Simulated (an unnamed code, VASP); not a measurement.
One calculation of Si3Sn, two programs

File INCAR:

```
PREC     = Accurate       # precision mode
ENCUT    = 600            # plane-wave cutoff, eV
EDIFF    = 1E-7           # SCF threshold, eV
ISMEAR   = -1             # smearing method
SIGMA    = 0.15           # smearing width, eV
LREAL    = F              # projectors in reciprocal space
LASPH    = T              # aspherical terms in the spheres
NELM     = 60             # most SCF steps
ALGO     = Normal         # electronic algorithm
ISIF     = 3              # what is computed and relaxed
LWAVE    = F              # write WAVECAR
LCHARG   = F              # write CHGCAR
IBRION   = 2              # ionic algorithm
NSW      = 80             # ionic steps
EDIFFG   = -0.001         # ionic threshold
```

File KPOINTS:

```
Automatic mesh
0
Gamma
  10 10 10
```

File POSCAR:

```
Si3Sn
1.0
    4.1244249028      0.0000000000      0.0000000000
    0.0000000000      4.1244249028      0.0000000000
    0.0000000000      0.0000000000      4.1244249028
Si Sn
3 1
Direct
    0.0000000000      0.5000000000      0.5000000000
    0.5000000000      0.0000000000      0.5000000000
    0.5000000000      0.5000000000      0.0000000000
    0.0000000000      0.0000000000      0.0000000000
```

Input for the unnamed code:

```yaml
crystal:
  lattice:
    - [4.1244249028, 0.0, 0.0]
    - [0.0, 4.1244249028, 0.0]
    - [0.0, 0.0, 4.1244249028]
  atoms:
    - { symbol: Si, position: [0.0, 0.5, 0.5] }
    - { symbol: Si, position: [0.5, 0.0, 0.5] }
    - { symbol: Si, position: [0.5, 0.5, 0.0] }
    - { symbol: Sn, position: [0.0, 0.0, 0.0] }
basis:
  ecutwfc: 420
kpoints:
  mp_grid: { grid: [10, 10, 10] }
hamiltonian:
  xc: lda
scf:
  occupations: { method: fermi_dirac, width: 0.15 }
output:
  forces: true
  stress: true
  eigenvalues: true
relax:
  adjacent_minimum: "off"
  f_tol: 0.001
  max_steps: 60
  cell: { stress_tol: 0.01 }
```

Alike in both runs: task relaxation of cell and atoms; functional LDA; k mesh 10 × 10 × 10; occupations fermi-dirac, width 0.15 eV; no spin polarisation.

```csv
,VASP,unnamed code
version,VASP 6.6.1,unnamed code
potentials or method,"VASP PAW LDA potentials, release 64 (Si, Sn_d)","scalar-relativistic, plane waves, PAW"
plane-wave cutoff (eV),600,420
valence electrons in the cell,26,26
```

VASP gave:

```
gap on the k mesh at the Fermi level, each at its own relaxed structure (eV)  : none
relaxed volume (Å³/atom)                                                      : 17.59
relaxed length of the cell vector where the two differ most in proportion (Å) : 4.128
```

Problem. Which values does the unnamed code return?

Solution. gap on the k mesh at the Fermi level, each at its own relaxed structure (eV): none; relaxed volume (Å³/atom): 17.57; relaxed length of the cell vector where the two differ most in proportion (Å): 4.127.

LDA's correlation is that of Perdew and Zunger in VASP and of Perdew and Wang (1992) in the unnamed code. A gap of «none» marks a metal or a gap that the smearing closes.

Run times:

- unnamed code: 34 s of wall time on 1 thread of an Arm Neoverse N1, started by `dft run input.yaml --threads 1 --pin off --max-ram 2560MiB --backend cpu --events-out ev --progress --plain --runs-dir out`.

Each run was timed once on a shared host, so it is rough. The unnamed code's time covers its whole relaxation, of 4 steps. The unnamed code was a development build.
